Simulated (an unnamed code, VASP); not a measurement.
## Two plane-wave programs on Ge

```
CELL_PARAMETERS angstrom
3.95800 0.00000 0.00000
-1.97900 3.42773 0.00000
0.00000 0.00000 28.00000
ATOMIC_POSITIONS crystal
Ge 0.33333 0.66667 0.51786
Ge 0.66667 0.33333 0.48214
```

Alike in both runs: task single point; functional LDA; k mesh 12 × 12 × 1; occupations gaussian, width 0.1 eV; no spin polarisation.

|  | VASP | unnamed code |
| --- | --- | --- |
| version | VASP 6.6.1 | unnamed code |
| potentials or method | VASP PAW LDA potentials, release 64 (Ge_d), cutoff 520 eV | scalar-relativistic, plane waves, PAW |
| valence electrons in the cell | 28 | 28 |

VASP gave:

| Property | Result |
| --- | --- |
| gap on the k mesh at the Fermi level (eV) | none |
| rms of the force components (eV/Å) | 0.813 |

Question: Estimate the unnamed code's values.

Answer: gap on the k mesh at the Fermi level (eV): none; rms of the force components (eV/Å): 0.820.

LDA's correlation is that of Perdew and Zunger in VASP and of Perdew and Wang (1992) in the unnamed code. Atom by atom the forces differ by 0.007 eV/Å (rms over components). A gap of «none» marks a metal or a gap that the smearing closes.

Run times:

- unnamed code: 6 s of wall time on 1 thread of an Arm Neoverse V2, started by `dft run input.yaml --threads 1 --pin off --max-ram 3072MiB --backend cpu --events-out ev --progress --plain --runs-dir out`.

Each time is that of a single run on a host shared with other jobs, which can slow it. A time includes anything else that the run computed. The unnamed code was a development build.
